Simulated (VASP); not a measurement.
Runs of VASP 6.6.1 on AlCl. The structure is that of space group Fm-3m (No. 225), or close to it. The cells are those of the table. 

```tsv
level	cell	share of exact exchange	screening parameter	gap on the mesh (eV)	pressure (GPa)
PBE-based screened hybrid with 25 % exact exchange	a = 4.333 Å, angles 60.0°, 2 atoms	0.25	0.3 1/Å	(a)	-0.1
B3LYP	a = 4.029 Å, angles 60.0°, 2 atoms	0.2	-	0.33	7.2
PBE0	a = 4.029 Å, angles 60.0°, 2 atoms	0.25	-	(c)	4.2
PBEsol-based global hybrid with 25 % exact exchange	a = 4.029 Å, angles 60.0°, 2 atoms	0.25	-	(b)	2.8
```

Alike in all rows: task single point; potentials or basis VASP PAW PBE potentials, release 64 (Al, Cl); no spin polarisation; k mesh 4 × 4 × 4; cutoff (eV) 400; smearing fermi-dirac 0.05 eV.

Estimate the missing entries.

(a) 1.18; (b) 0.88; (c) 0.78.

Caveats: all runs use coarse meshes; the PAW data sets were made with another functional, which shifts forces and pressure a little.

A k mesh can miss the band edges.

Cost: 4 timed runs behind this (inputs of 2 atoms) needed 45 s to 2.7 min of wall time each, on one MPI rank of Intel Xeon (Emerald Rapids) or Intel Xeon 8481C. Of these: PBE0 single point, 45 s; B3LYP single point, 72 s. This isn't a like-for-like benchmark. The hosts were shared, so the times are rough.
